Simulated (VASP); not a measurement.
Wanted: the native input for a VASP 6.6.1 run.

```
Task                   : relaxation of cell and atoms
Functional             : r2SCAN
Potentials or basis    : VASP PAW PBE potentials, release 64 (Co, Al)
Cutoff                 : 600 eV
k mesh                 : 15 × 15 × 15
Occupations            : fermi-dirac, width 0.08 eV
Spin                   : no spin polarisation
Dipole correction      : no
Further INCAR settings : ALGO = Normal; EDIFF = 1e-06; IBRION = 2; EDIFFG = -0.005; NSW = 60; ISIF = 3
```

The system is AlCo (rocksalt type).

```
Co Al
1.0
     0.00000    2.41380    2.41380
     2.41380    0.00000    2.41380
     2.41380    2.41380    0.00000
Co Al
1 1
Direct
  0.00000 0.00000 0.00000
  0.50000 0.50000 0.50000
```

One way to write it, as run:

POSCAR

```
AlCo
1.0
    0.0000000000      2.4137972614      2.4137972614
    2.4137972614      0.0000000000      2.4137972614
    2.4137972614      2.4137972614      0.0000000000
Co Al
1 1
Direct
    0.0000000000      0.0000000000      0.0000000000
    0.5000000000      0.5000000000      0.5000000000
```

INCAR.step1

```
ALGO = Normal
EDIFF = 1E-4
ENCUT = 600
GGA = PE
ISMEAR = -1
LASPH = T
LCHARG = F
LREAL = F
LWAVE = T
NELM = 100
PREC = Accurate
SIGMA = 0.08
```

INCAR.step2

```
ALGO = Normal
EDIFF = 1E-6
EDIFFG = -0.005
ENCUT = 600
IBRION = 2
ISIF = 3
ISMEAR = -1
ISTART = 1
LASPH = T
LCHARG = F
LMIXTAU = T
LREAL = F
LWAVE = F
METAGGA = R2SCAN
NELM = 100
NSW = 60
PREC = Accurate
SIGMA = 0.08
```

KPOINTS

```
k-points
0
Gamma
  15 15 15
```

Potentials or basis: VASP PAW PBE potentials, release 64 (Co, Al).

Launch:

```console
$ cat potpaw_PBE.64/Co/POTCAR potpaw_PBE.64/Al/POTCAR > POTCAR
$ cp INCAR.step1 INCAR
$ mpirun -np 1 vasp_std > vasp.out
$ cp INCAR.step2 INCAR
$ mpirun -np 1 vasp_std > vasp.out
```

Results of the run:

```json
{
  "Relaxed volume": "13.25 Å³/atom",
  "Relaxed cell": "a = 3.347 Å, b = 3.347 Å, c = 3.347 Å, α = 60.00°, β = 60.00°, γ = 60.00°",
  "Space group after relaxing (to 0.1 Å)": "Fm-3m (No. 225)",
  "Energy gained by relaxing": "18.3 meV/atom",
  "Ionic steps": "3",
  "Pressure after relaxing": "0.0 GPa",
  "Band gap on the k mesh": "zero (bands 6 and 7 overlap by 0.08 eV)"
}
```

Caveat: the PAW data sets were made with another functional, which shifts forces and pressure a little; the run has no spin polarisation.

Wall time 9.7 min on 1 thread of Intel Xeon 8259CL, on a shared host, peak memory 0.21 GiB.
